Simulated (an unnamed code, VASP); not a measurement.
**KH4: VASP beside the unnamed code**

File INCAR:

```
SYSTEM = KH4
  PREC = Accurate
  ENCUT = 1230
  EDIFF = 1E-7
  ISMEAR = 0
  SIGMA = 0.1
  LREAL = .False.
  LASPH = .True.
  NELM = 120
  ALGO = Normal
  ISIF = 3
  LWAVE = .False.
  LCHARG = .False.
  GGA = PE
  IBRION = 2
  NSW = 90
  EDIFFG = -0.04
  GGA_COMPAT = .False.
  NELMIN = 4
```

The input KPOINTS:

```
Automatic mesh
0
Gamma
  4 4 4
  0 0 0
```

POSCAR

```
KH4
1.0
    4.1110568100      0.0000000000      0.0000000000
    0.0000000000      4.1110568100      0.0000000000
    0.0000000000      0.0000000000      4.1110568100
K H
1 4
Direct
    0.0000000000      0.0000000000      0.0000000000
    0.5000000000      0.0000000000      0.0000000000
    0.0000000000      0.5000000000      0.0000000000
    0.0000000000      0.0000000000      0.5000000000
    0.5000000000      0.5000000000      0.5000000000
```

Input for the unnamed code:

```yaml
crystal:
  lattice:
    - [4.11105681, 0.0, 0.0]
    - [0.0, 4.11105681, 0.0]
    - [0.0, 0.0, 4.11105681]
  atoms:
    - { symbol: K, position: [0.0, 0.0, 0.0] }
    - { symbol: H, position: [0.5, 0.0, 0.0] }
    - { symbol: H, position: [0.0, 0.5, 0.0] }
    - { symbol: H, position: [0.0, 0.0, 0.5] }
    - { symbol: H, position: [0.5, 0.5, 0.5] }
basis:
  ecutwfc: 420
kpoints:
  mp_grid: { grid: [4, 4, 4] }
hamiltonian:
  xc: pbe
scf:
  occupations: { method: gaussian, width: 0.1 }
  lower_state_search: "off"
output:
  forces: true
  stress: true
  eigenvalues: true
relax:
  adjacent_minimum: "off"
  f_tol: 0.04
  max_steps: 70
  cell: { stress_tol: 0.4 }
```

Alike in both runs: task relaxation of cell and atoms; functional PBE; k mesh 4 × 4 × 4; occupations gaussian, width 0.1 eV; no spin polarisation.

```csv
,VASP,unnamed code
version,VASP 6.6.1,unnamed code
potentials or method,"VASP PAW PBE potentials, release 64 (K_sv, H_h), cutoff 1230 eV","scalar-relativistic, plane waves, PAW"
valence electrons in the cell,13,13
```

```csv
,VASP,unnamed code,unnamed code less VASP
"gap on the k mesh at the Fermi level, each at its own relaxed structure (eV)",none,none,-
relaxed volume (Å³/atom),20.83,19.45,-1.377
relaxed length of the cell vector where the two differ most in proportion (Å),4.705,4.599,-0.1061
```

A gap of «none» marks a metal or a gap that the smearing closes. One of these differences is far larger than is usual between the two programs; its cause wasn't traced.

The k mesh is coarse, so the values compare programs but aren't converged. Noted on VASP's run: the volume moved by over 15 %.

Cost of the runs:

- unnamed code: 3.8 s of wall time on 1 thread of an Intel Xeon at 2.6 GHz (Ice Lake), started by `dft run input.yaml --threads 1 --pin off --max-ram 2560MiB --backend cpu --events-out ev --progress --plain --runs-dir out`.

Each time is that of a single run on a host shared with other jobs, which can slow it. The unnamed code's time covers its whole relaxation, of 5 steps. The unnamed code was a development build. These times show the scale of the cost.
